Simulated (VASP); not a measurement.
**Mo2C: single point with PBE+D3(BJ)**

System: Mo2C, a slab with vacuum.

```
Mo C
1.0
     3.04732    0.00000    0.00000
    -1.52366    2.63906    0.00000
     0.00000    0.00000   30.00000
Mo C
2 1
Cartesian
  0.0000 1.7594 16.2288
  1.5237 0.8797 13.7712
  0.0000 0.0000 15.0000
```

```json
{"Program": "VASP 6.6.1", "Task": "single point", "Functional": "PBE", "Dispersion": "D3(BJ)", "Potentials or basis": "VASP PAW PBE potentials, release 64 (Mo_sv, C)", "Cutoff": "520 eV", "k mesh": "9 × 9 × 1", "Occupations": "gaussian, width 0.1 eV", "Spin": "no spin polarisation"}
```

```json
{"Largest force": "1.725 eV/Å", "Band gap on the k mesh": "zero (bands 16 and 17 overlap by 1.41 eV)", "Dispersion energy per atom": "-0.291 eV"}
```

Forces in eV/Å, atoms in the order of the input:
```
Mo   0.000  0.000 -1.725
Mo   0.000  0.000  1.725
C    0.000  0.000  0.000
```

Levels at points of the mesh, in eV from the Fermi level:
```
           k point  band 13  band 14  band 15  band 16  band 17  band 18  band 19  band 20
(0.00, 0.00, 0.00)    -2.12    -1.13    -1.13    -0.62    -0.61     0.17     0.17     1.04
```

It took 78 s on 1 thread of Intel Xeon 8481C, with other jobs on the host, peak memory 0.37 GiB.
